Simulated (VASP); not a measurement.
GaN, 2 atoms in the cell. The cell holds a slab with vacuum, 2 atoms: a = 3.152 Å, b = 3.152 Å, c = 28.000 Å, α = 90.00°, β = 90.00°, γ = 120.00°. 

```yaml
Program: VASP 6.6.1
Task: single point
Functional: PBE
Dispersion: D3(BJ)
Potentials_or_basis: VASP PAW PBE potentials, release 64 (Ga_d, N)
Cutoff: 520 eV
k_mesh: 12 × 12 × 1
Occupations: gaussian, width 0.02 eV
Spin: no spin polarisation
Dipole_correction: yes
Further_INCAR_settings: ALGO = Normal; EDIFF = 1e-06; NBANDS = 16; NELMDL = -8
```

Potentials or basis: VASP PAW PBE potentials, release 64 (Ga_d, N).

The run is started by

```console
$ cat potpaw_PBE.64/Ga_d/POTCAR potpaw_PBE.64/N/POTCAR > POTCAR
$ mpirun -np 1 vasp_std > vasp.out
```

Hardware: 1 thread of Intel(R) Xeon(R) Processor (Emerald Rapids), on a shared host.

**Question.** Estimate the wall time of this run.

**Answer.** Wall time 100 s on 1 thread of Intel(R) Xeon(R) Processor (Emerald Rapids), on a shared host, peak memory 0.35 GiB. Counts: scf iterations 27, k points 19.
